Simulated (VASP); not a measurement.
Set up this calculation in VASP 6.6.1, as the native input.

| Quantity | Value |
| --- | --- |
| Task | single point |
| Functional | PBE |
| Potentials or basis | VASP PAW PBE potentials, release 64 (Al, In_d, As) |
| Cutoff | 520 eV |
| k mesh | 8 × 8 × 6 |
| Occupations | gaussian, width 0.1 eV |
| Spin | no spin polarisation |
| Dipole correction | no |
| Further INCAR settings | ALGO = Normal; EDIFF = 1e-06; NBANDS = 21 |

The structure of AlInAs2 lies in POSCAR:

```
AlInAs2
1.0
    4.2024553376      0.0000000000      0.0000000000
    0.0000000000      4.2024553376      0.0000000000
    0.0000000000      0.0000000000      5.9583025860
Al In As
1 1 2
Direct
    0.0000000000      0.0000000000      0.0000000000
    0.5000000000      0.5000000000      0.5000000000
    0.0000000000      0.5000000000      0.2281296419
    0.5000000000      0.0000000000      0.7718703581
```

These files were run (other wordings do the same):

INCAR

```
  ALGO = Normal
  EDIFF = 1E-6
  ENCUT = 520
  GGA = PE
  ISIF = 2
  ISMEAR = 0
  LASPH = T
  LCHARG = F
  LREAL = F
  LWAVE = F
  NBANDS = 21
  NELM = 100
  PREC = Accurate
  SIGMA = 0.1
```

KPOINTS

```
k-points
0
Gamma
  8 8 6
```

Potentials or basis: VASP PAW PBE potentials, release 64 (Al, In_d, As).

The run is started by

```sh
$ cat potpaw_PBE.64/Al/POTCAR potpaw_PBE.64/In_d/POTCAR potpaw_PBE.64/As/POTCAR > POTCAR
$ mpirun -np 1 vasp_std > vasp.out
```

It gave:

| Item | Value |
| --- | --- |
| Pressure | 0.1 GPa |
| Largest force | 0.003 eV/Å |
| Band gap on the k mesh | 0.49 eV, direct |

Caveat: spin-orbit coupling is left out, which moves the levels of the heavy elements.

It took 77 s on 1 thread of Intel(R) Xeon(R) Platinum 8488C (Sapphire Rapids) (shared host), peak memory 0.29 GiB.
